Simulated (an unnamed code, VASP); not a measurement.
Li16Cu: VASP beside the unnamed code

```
Li Cu
1.0
     6.98000    0.00000    0.00000
     0.00000    6.98000    0.00000
     0.00000    0.00000    6.98000
Li Cu
16 1
Direct
  0.02565 0.02305 0.99559
  0.46696 0.98863 0.99203
  0.03014 0.45200 0.96544
  0.01375 0.01865 0.47341
  0.27959 0.26188 0.25910
  0.46707 0.54580 0.99437
  0.60781 0.01163 0.56892
  0.71786 0.25080 0.23077
  0.96048 0.46995 0.50479
  0.15123 0.69146 0.22857
  0.28388 0.24916 0.69851
  0.50962 0.55653 0.48931
  0.73559 0.77372 0.23055
  0.72095 0.28651 0.79474
  0.23687 0.76129 0.69716
  0.79287 0.73908 0.78574
  0.37548 0.91629 0.34493
```

Alike in both runs: functional PBE; dispersion D3(BJ); k mesh 3 × 3 × 3; occupations gaussian, width 0.1 eV; no spin polarisation.

The unnamed code relaxed the structure, and its values are those at the end. VASP's run is a single point on that final structure, the one shown.

|  | VASP | unnamed code |
| --- | --- | --- |
| version | VASP 6.6.1 | unnamed code |
| potentials or method | VASP PAW PBE potentials, release 64 (Li_sv, Cu) | scalar-relativistic, plane waves, PAW |
| plane-wave cutoff (eV) | 520 | 420 |
| valence electrons in the cell | 59 | 67 |

|  | VASP | unnamed code | unnamed code less VASP |
| --- | --- | --- | --- |
| rms of the force components (eV/Å) | 0.010 | 0.009 | -0.0006 |

VASP's potentials hold 59 valence electrons a cell and the unnamed code's 67, so a difference there can come from the potentials and not from the codes.

Noted on VASP's run: the cutoff is under 1.25 times that of the potentials, so the pressure is a little rough.

Time and hardware:

|  | VASP | unnamed code |
| --- | --- | --- |
| wall time | not given | 85 s |
| run on | 1 core | 2 threads |
| processor | virtual AMD Turin | AMD EPYC 7B13 (Zen 3) |
| launch command | `mpirun -np 1 vasp_std > vasp.out` | `dft run input.yaml --threads 2 --pin off --max-ram 5120MiB --backend cpu --events-out ev --progress --plain --runs-dir out` |

Each run was timed once on a shared host, so it is rough. The unnamed code's time covers its whole relaxation, of 12 steps. The unnamed code was a development build.
